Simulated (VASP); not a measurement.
Crystal: NiAgO2.

```
Ni Ag O
1.0
     2.99916    0.00000    0.00000
    -1.49958    2.59735    0.00000
     0.00000    0.00000   12.31513
Ni Ag O
2 2 4
Direct
  0.00000 0.00000 0.50000
  0.00000 0.00000 0.00000
  0.66667 0.33333 0.75000
  0.33333 0.66667 0.25000
  0.33333 0.66667 0.41806
  0.66667 0.33333 0.91806
  0.66667 0.33333 0.58194
  0.33333 0.66667 0.08194
```

- Program: VASP 6.6.1
- Task: relaxation of the atoms
- Functional: LDA
- Potentials or basis: VASP PAW LDA potentials, release 64 (Ni, Ag, O)
- Cutoff: 520 eV
- k mesh: 10 × 10 × 2
- Occupations: fermi-dirac, width 0.05 eV
- Spin: collinear spin, ferromagnetic start
- Starting moments: [1.5, 1.5, 0.0, 0.0, 0.0, 0.0, 0.0, 0.0] μB

At the start: pressure -17.7 GPa; volume 11.99 Å³/atom.

Question: How do energy, volume and symmetry change on relaxing?

Answer: Over 3 steps the energy falls by 19.2 meV/atom at a fixed cell; space group P6_3/mmc (No. 194, to 0.1 Å) before and after; moment 0.71 μB per cell.

The path:
```
step  energy change (eV)  largest force (eV/Å)  pressure (GPa)
   1              0.0000                1.0533          -17.75
   2             -0.1401                0.3145          -16.98
   3             -0.1534                0.0131          -16.44
```

Final structure:
```xyz
8
Lattice="2.9992 0.0000 0.0000 -1.4996 2.5974 0.0000 0.0000 0.0000 12.3151" Properties=species:S:1:pos:R:3 pbc="T T T"
Ni    0.0000    0.0000    6.1576
Ni    0.0000    0.0000    0.0000
Ag    1.4996    0.8658    9.2363
Ag    0.0000    1.7316    3.0788
O     0.0000    1.7316    5.2197
O     1.4996    0.8658   11.3772
O     1.4996    0.8658    7.0955
O     0.0000    1.7316    0.9379
```

Cost: the LDA relaxation behind this (8 atoms in its input) took 2.3 min on 4 MPI ranks of Intel Xeon Platinum 8559C (Emerald Rapids). Command: `mpirun -np 4 vasp_std > vasp.out`. The host was shared with other jobs.
